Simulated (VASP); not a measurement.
ZnGaSiH: single point with PBE

The system is ZnGaSiH.

```
Zn H Si Ga
1.0
     3.72401    0.00000    0.00000
    -1.86201    3.22509    0.00000
     0.00000    0.00000    5.56053
Zn H Si Ga
1 1 1 1
Direct
  0.00000 0.00000 0.09151
  0.66667 0.33333 0.86888
  0.33333 0.66667 0.34082
  0.66667 0.33333 0.57249
```

```
Program             : VASP 6.6.1
Task                : single point
Functional          : PBE
Potentials or basis : VASP PAW PBE potentials, release 64 (Zn, H, Si, Ga_d)
Cutoff              : 500 eV
k mesh              : 5 × 5 × 4
Occupations         : gaussian, width 0.2378 eV
Spin                : no spin polarisation
```

- Pressure: 0.0 GPa
- Largest force: 0.009 eV/Å
- Band gap on the k mesh: zero (bands 15 and 16 overlap by 2.08 eV)

Forces on the atoms (eV/Å):
```
Zn   0.000  0.000 -0.008
H    0.000  0.000 -0.006
Si   0.000  0.000  0.009
Ga   0.000  0.000  0.005
```

Levels at points of the mesh, in eV from the Fermi level:
| k point | band 12 | band 13 | band 14 | band 15 | band 16 | band 17 | band 18 | band 19 |
| --- | --- | --- | --- | --- | --- | --- | --- | --- |
| (0.00, 0.00, 0.00) | -5.70 | -4.77 | 1.65 | 1.65 | 3.95 | 3.95 | 4.03 | 4.80 |
| (0.00, 0.00, 0.50) | -6.95 | -1.14 | 1.40 | 1.66 | 1.66 | 4.31 | 4.31 | 4.81 |

Wall time 44 s on 1 thread of Intel Xeon 8481C, on a shared host, peak memory 0.18 GiB.

Caveat: the k points lie up to 0.39 Å⁻¹ apart, too coarse for converged energies and pressures of a metal.
